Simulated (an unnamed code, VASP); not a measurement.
## One calculation of Ga2SeS, two programs

```
Ga Se S
1.0
     3.62471    0.00000    0.00000
    -1.81235    3.13909    0.00000
     0.00000    0.00000   15.48387
Ga Se S
4 2 2
Direct
  0.27822 0.66680 0.32016
  0.71335 0.31635 0.67984
  0.71933 0.33398 0.83527
  0.28100 0.66667 0.16473
  0.61181 0.33315 0.39785
  0.39561 0.68169 0.60215
  0.38433 0.66531 0.90213
  0.61500 0.33335 0.09787
```

Change from the starting cell: mode 4 frozen in at -0.200 Å and mode 16 at -0.053 Å (largest displacements).

Alike in both runs: task single point; functional LDA; k mesh 9 × 9 × 2; occupations gaussian, width 0.05 eV; no spin polarisation.

```csv
,VASP,unnamed code
version,VASP 6.6.1,unnamed code
potentials or method,"VASP PAW LDA potentials, release 64 (Ga_d, Se, S), cutoff 500 eV","scalar-relativistic, plane waves, PAW"
valence electrons in the cell,76,96
```

|  | VASP | unnamed code | unnamed code less VASP |
| --- | --- | --- | --- |
| gap on the k mesh at the Fermi level (eV) | 1.17 | 1.17 | +0.001 |
| least direct gap on the mesh (eV) | 1.22 | 1.20 | -0.021 |
| pressure (GPa) | 0.3 | 0.1 | -0.17 |
| traceless stress, the component that is largest in VASP (GPa) | 0.85 | 0.84 | -0.013 |
| rms of the force components (eV/Å) | 0.223 | 0.218 | -0.0049 |

LDA's correlation is that of Perdew and Zunger in VASP and of Perdew and Wang (1992) in the unnamed code. Atom by atom the forces differ by 0.016 eV/Å (rms over components). VASP's potentials hold 76 valence electrons a cell and the unnamed code's 96, so a difference there can come from the potentials and not from the codes.

Cost of the runs:

- unnamed code: 19 s of wall time on 2 threads of an Intel Xeon 6975P-C (Granite Rapids), started by `dft run input.yaml --threads 2 --pin off --max-ram 4096MiB --backend cpu --events-out ev --progress --plain --runs-dir out`.

Each time is that of a single run on a host shared with other jobs, which can slow it. A run may also have computed things that aren't shown. The unnamed code was a development build. These times show the scale of the cost.
